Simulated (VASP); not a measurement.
A run of VASP 6.6.1 is set up as follows.

INCAR

```
SYSTEM = NaHg2
  ALGO = Normal
  EDIFF = 1E-6
  ENCUT = 520
  GGA = CA
  ISIF = 2
  ISMEAR = -1
  LASPH = .TRUE.
  LCHARG = .FALSE.
  LREAL = .FALSE.
  LWAVE = .FALSE.
  NBANDS = 22
  NELM = 80
  PREC = Accurate
  SIGMA = 0.1
```

Contents of KPOINTS:

```
k-points
0
G
  5 5 6
  0 0 0
```

File POSCAR:

```
NaHg2
1.0
    5.1084174799     -0.0200564607      0.0004192988
   -2.5715697082      4.3798857627      0.0581827043
    0.0002695492      0.0433075792      3.2459419932
Na Hg
1 2
Direct
    0.0033700000      0.9950500000      0.0701500000
    0.3371900000      0.6537800000      0.4530700000
    0.6251900000      0.3019400000      0.4845300000
```

Potentials or basis: VASP PAW LDA potentials, release 64 (Na_pv, Hg).

The run is started by

```console
$ cat potpaw_LDA.64/Na_pv/POTCAR potpaw_LDA.64/Hg/POTCAR > POTCAR
$ mpirun -np 1 vasp_std > vasp.out
```

Estimate the pressure.

-2.2 GPa.

Predict the largest force.

0.576 eV/Å.

Forces in eV/Å, atoms in the order of the input:
```
Na  -0.107 -0.080 -0.219
Hg  -0.411 -0.159  0.136
Hg   0.518  0.239  0.083
```

Cost: the LDA single point behind this (3 atoms in its input) took 26 s (wall time) on one MPI rank of Intel Xeon 6975P-C (Granite Rapids). The host was shared, so the time is rough.
